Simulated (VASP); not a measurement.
AlAs: single point with r2SCAN

AlAs:

```xyz
2
Lattice="0.0000 2.8136 2.8136 2.8136 0.0000 2.8136 2.8136 2.8136 0.0000" Properties=species:S:1:pos:R:3 pbc="T T T"
Al    0.0000    0.0000    0.0000
As    1.4068    1.4068    1.4068
```

```yaml
Program: VASP 6.6.1
Task: single point
Functional: r2SCAN
Potentials_or_basis: VASP PAW PBE potentials, release 64 (Al, As)
Cutoff: 550 eV
k_mesh: 8 × 8 × 8
Occupations: fermi-dirac, width 0.1 eV
Spin: no spin polarisation
```

The pressure is 2.1 GPa. The band gap on the k mesh is 1.76 eV (least direct gap 2.86 eV).

Levels at points of the mesh, in eV from the valence-band top:
| k point | band 1 | band 2 | band 3 | band 4 | band 5 | band 6 | band 7 | band 8 |
| --- | --- | --- | --- | --- | --- | --- | --- | --- |
| (0.00, 0.00, 0.00) | -12.42 | 0.00 | 0.00 | 0.00 | 2.86 | 4.75 | 4.75 | 4.75 |
| (0.50, 0.00, 0.00) | -10.89 | -5.78 | -0.86 | -0.86 | 2.73 | 5.12 | 5.12 | 8.44 |
| (0.50, 0.50, 0.00) | -10.30 | -5.60 | -2.28 | -2.28 | 1.76 | 2.69 | 11.33 | 11.33 |

Run time: 58 s on 1 thread of Intel(R) Xeon(R) Platinum 8259CL CPU @ 2.50GHz (Skylake/Cascade Lake), on a shared host, peak memory 0.17 GiB.

Caveat: the PAW data sets were made with another functional, which shifts forces and pressure a little. A k mesh can miss the band edges.
